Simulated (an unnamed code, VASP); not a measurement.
**Be3SeO2: VASP beside the unnamed code**

```
Be Se O
1.0
     2.59973    0.00000    0.00000
     0.00000    2.59973    0.00000
     0.00000    0.00000    8.37249
Be Se O
3 1 2
Direct
  0.00000 0.00000 0.76859
  0.00000 0.00000 0.23141
  0.00000 0.00000 0.50000
  0.50000 0.50000 0.00000
  0.50000 0.50000 0.34804
  0.50000 0.50000 0.65196
```

Change from the starting cell: species swapped into the Li3Tl2Cd type (P4/mmm, No. 123).

Alike in both runs: task relaxation of cell and atoms; functional PBE; k mesh 14 × 14 × 6; occupations gaussian, width 0.1 eV; no spin polarisation.

```csv
,VASP,unnamed code
version,VASP 6.6.1,unnamed code
potentials or method,"VASP PAW PBE potentials, release 64 (Be, Se, O)","scalar-relativistic, plane waves, PAW"
plane-wave cutoff (eV),800,420
valence electrons in the cell,24,34
```

```csv
,VASP,unnamed code,unnamed code less VASP
"gap on the k mesh at the Fermi level, each at its own relaxed structure (eV)",none,none,-
relaxed volume (Å³/atom),12.93,16.62,+3.686
relaxed length of the cell vector where the two differ most in proportion (Å),13.309,17.148,+3.8388
```

A gap of «none» marks a metal or a gap that the smearing closes. One of these differences is far larger than is usual between the two programs; its cause wasn't traced. VASP's potentials hold 24 valence electrons a cell and the unnamed code's 34, so a difference there can come from the potentials and not from the codes.

Noted on VASP's run: the volume moved by over 15 %.

Run times:

- unnamed code: 6.4 min of wall time on 1 thread of an Intel Xeon 6975P-C (Granite Rapids), started by `dft run input.yaml --threads 1 --pin off --max-ram 2560MiB --backend cpu --events-out ev --progress --plain --runs-dir out`.

Each time is that of a single run on a host shared with other jobs, which can slow it. The unnamed code's time covers its whole relaxation, of 45 steps. The unnamed code was a development build.
